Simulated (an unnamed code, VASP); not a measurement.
GaN in VASP and in the unnamed code

```
CELL_PARAMETERS angstrom
3.21838 0.00000 0.00000
-1.60919 2.78720 0.00000
0.00000 0.00000 5.24299
ATOMIC_POSITIONS crystal
Ga 0.33333 0.66667 0.00013
Ga 0.66667 0.33333 0.50013
N 0.33333 0.66667 0.37687
N 0.66667 0.33333 0.87687
```

Alike in both runs: functional PBE; k mesh 8 × 8 × 5; no spin polarisation.

The unnamed code relaxed the structure, and its values are those at the end. VASP's run is a single point on that final structure, the one shown.

```csv
,VASP,unnamed code
version,VASP 6.6.1,unnamed code
potentials or method,"VASP PAW PBE potentials, release 64 (Ga_d, N)","scalar-relativistic, plane waves, PAW"
plane-wave cutoff (eV),520,420
occupations,"gaussian, width 0.01 eV",fixed
valence electrons in the cell,36,36
```

VASP gave:

| Property | Result |
| --- | --- |
| gap on the k mesh at the Fermi level (eV) | 1.72 |
| least direct gap on the mesh (eV) | 1.72 |
| pressure (GPa) | 0.1 |

Q: Estimate the unnamed code's values.

A: gap on the k mesh at the Fermi level (eV): 1.71; least direct gap on the mesh (eV): 1.71; pressure (GPa): 0.0.

Run times:

- unnamed code: 112 s of wall time on 1 thread of an Intel Xeon at 2.3 GHz, started by `dft run input.yaml --threads 1 --pin off --max-ram 4096MiB --backend cpu --events-out ev --progress --plain --runs-dir out`.

Each time is that of a single run on a shared host, so it is rough. The unnamed code's time covers its whole relaxation, of 8 steps. The unnamed code was a development build. These times show the scale of the cost.
